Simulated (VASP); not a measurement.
**HgSe: single point with HSE06**

The system is HgSe.

```xyz
2
Lattice="0.0000 3.2773 3.2773 3.2773 0.0000 3.2773 3.2773 3.2773 0.0000" Properties=species:S:1:pos:R:3 pbc="T T T"
Hg    0.0000    0.0000    0.0000
Se    1.6386    1.6386    1.6386
```

This cell differs from its parent crystal: strain +6.0%.

| Item | Value |
| --- | --- |
| Program | VASP 6.6.1 |
| Task | single point |
| Functional | HSE06 |
| Potentials or basis | VASP PAW PBE potentials, release 64 (Hg, Se) |
| Cutoff | 400 eV |
| k mesh | 6 × 6 × 6 |
| Occupations | fermi-dirac, width 0.02 eV |
| Spin | no spin polarisation |

* Pressure: -5.8 GPa
* Band gap on the k mesh: zero (filled and empty bands touch)

Levels at points of the mesh, in eV from the Fermi level:
| k point | band 5 | band 6 | band 7 | band 8 | band 9 | band 10 | band 11 | band 12 | band 13 | band 14 |
| --- | --- | --- | --- | --- | --- | --- | --- | --- | --- | --- |
| (0.00, 0.00, 0.00) | -6.76 | -6.76 | -0.56 | -0.01 | -0.01 | -0.01 | 6.56 | 6.56 | 6.56 | 8.98 |
| (0.50, 0.00, 0.00) | -6.73 | -6.56 | -4.42 | -0.68 | -0.68 | 1.78 | 7.18 | 7.18 | 7.38 | 9.98 |
| (0.50, 0.50, 0.00) | -6.70 | -6.52 | -4.38 | -1.61 | -1.61 | 3.28 | 4.16 | 8.92 | 9.95 | 9.95 |

Wall time 77 min on 1 thread of Intel Xeon 8259CL, on a shared host, peak memory 0.29 GiB.

Caveat: the cell differs from its parent crystal (strain +6.0%); the cell stands under tension; the PAW data sets were made with another functional, which shifts forces and pressure a little; spin-orbit coupling is left out, which moves the levels of the heavy elements.
